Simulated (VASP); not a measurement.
A run of VASP 6.6.1:

File INCAR:

```
SYSTEM = GaSb
PREC     = Accurate       ! precision mode
ENCUT    = 400            ! plane-wave cutoff, eV
EDIFF    = 1E-6           ! SCF threshold, eV
ISMEAR   = 0              ! smearing method
SIGMA    = 0.05           ! smearing width, eV
LREAL    = .FALSE.        ! projectors in reciprocal space
LASPH    = .TRUE.         ! aspherical terms in the spheres
NELM     = 120            ! most SCF steps
ALGO     = Normal         ! electronic algorithm
ISIF     = 2              ! what is computed and relaxed
LWAVE    = .FALSE.        ! write WAVECAR
LCHARG   = .TRUE.         ! write CHGCAR
LDIPOL   = .TRUE.       
IDIPOL   = 3            
DIPOL    = 0.5 0.5 0.355
GGA      = PE             ! functional
IVDW     = 12             ! dispersion correction
LELF     = .TRUE.         ! ELF
LVHAR    = .TRUE.       
LVACPOTAV= .TRUE.       
NBANDS   = 26             ! bands
GGA_COMPAT= .FALSE.      
NELMDL   = -8
```

KPOINTS

```
Automatic mesh
0
G
  6 6 1
  0 0 0
```

POSCAR

```
GaSb
1.0
    4.3491655765      0.0000000000      0.0000000000
   -2.1745827882      3.7664878745      0.0000000000
    0.0000000000      0.0000000000     18.9102903910
Ga Sb
2 2
Direct
    0.3333333333      0.6666666667      0.2782917582
    0.6666666667      1.3333333333      0.4721651725
    0.6666666667      0.3333333333      0.2379656741
    1.0000000000      1.0000000000      0.4326989576
```

Potentials or basis: VASP PAW PBE potentials, release 64 (Ga_d, Sb).

Launch:

```sh
$ cat potpaw_PBE.64/Ga_d/POTCAR potpaw_PBE.64/Sb/POTCAR > POTCAR
$ mpirun -np 1 vasp_std > vasp.out
```

Hardware: 1 thread of Intel Xeon 8481C, with other jobs on the host.

Question: How long does it take, and how much memory?

Answer: Run time: 70 s on 1 thread of Intel Xeon 8481C, on a shared host, peak memory 0.3 GiB. Counts: scf iterations 24, k points 7.
